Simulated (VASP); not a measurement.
A run of VASP 6.6.1:

File INCAR:

```
PREC = Accurate
ENCUT = 400
EDIFF = 1E-6
ISMEAR = 0
SIGMA = 0.04
LREAL = F
LASPH = T
NELM = 200
ALGO = Normal
ISIF = 2
LWAVE = F
LCHARG = F
MAGMOM = 0 0 0 0 0 0 0 0 0
LORBIT = 11
LSORBIT = T
GGA_COMPAT = F
LORBMOM = T
LDIPOL = T
IDIPOL = 3
DIPOL = 0.5 0.5 0.377
GGA = PE
NBANDS = 39
NELMDL = -8
```

KPOINTS

```
Automatic mesh
0
Gamma
  12 12 1
```

Contents of POSCAR:

```
SnS2
1.0
    3.6429136821      0.0000000000      0.0000000000
   -1.8214568411      3.1548557925      0.0000000000
    0.0000000000      0.0000000000     24.0400000000
S Sn
2 1
Direct
    0.3333333333      0.6666666667      0.3149468890
    0.6666666667      0.3333333333      0.4387816195
    0.0000000000      0.0000000000      0.3768915125
```

Potentials or basis: VASP PAW PBE potentials, release 64 (S, Sn_d).

Command:

```sh
$ cat potpaw_PBE.64/S/POTCAR potpaw_PBE.64/Sn_d/POTCAR > POTCAR
$ mpirun -np 1 vasp_ncl > vasp.out
```

Hardware: 1 thread of Intel Xeon 8259CL, on a shared host.

Task: Estimate the wall time of this run.

Result: Run time: 25 min on 1 thread of Intel Xeon 8259CL (shared host), peak memory 0.84 GiB. Counts: scf iterations 25, k points 31.
